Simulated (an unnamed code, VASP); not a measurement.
## One calculation of BAs, two programs

```xyz
2
Lattice="2.9344 0.0000 0.0000 0.0000 2.9344 0.0000 0.0000 0.0000 2.9344" Properties=species:S:1:pos:R:3 pbc="T T T"
B     1.4672    1.4672    1.4672
As    0.0000    0.0000    0.0000
```

Alike in both runs: task single point; functional PBE0; k mesh 5 × 5 × 5; occupations fermi-dirac, width 0.05 eV; no spin polarisation.

|  | VASP | unnamed code |
| --- | --- | --- |
| version | VASP 6.6.1 | unnamed code |
| potentials or method | VASP PAW PBE potentials, release 64 (B, As) | unnamed-code PAW |
| plane-wave cutoff (eV) | 520 | 420 |
| valence electrons in the cell | 8 | 18 |

```tsv
	VASP	unnamed code	unnamed code less VASP
gap on the k mesh at the Fermi level (eV)	none	none	-
pressure (GPa)	-7.1	-6.7	+0.45
```

A gap of «none» marks a metal or a gap that the smearing closes. VASP's potentials hold 8 valence electrons a cell and the unnamed code's 18, so a difference there can come from the potentials and not from the codes.

The k mesh is coarse, so the values compare programs but aren't converged.

Time and hardware:

|  | VASP | unnamed code |
| --- | --- | --- |
| wall time | not given | 15 s |
| run on | 1 core | 2 threads |
| processor | Intel Xeon 6975P-C (Granite Rapids) | AMD EPYC 7R13 (Zen 3) |
| GPUs | none | 1 NVIDIA H100 GPU |
| launch command | `mpirun -np 1 vasp_std > vasp.out` | not recorded |

Each time is that of a single run on a host shared with other jobs, which can slow it. A run may also have computed things that aren't shown. The unnamed code was a development build.
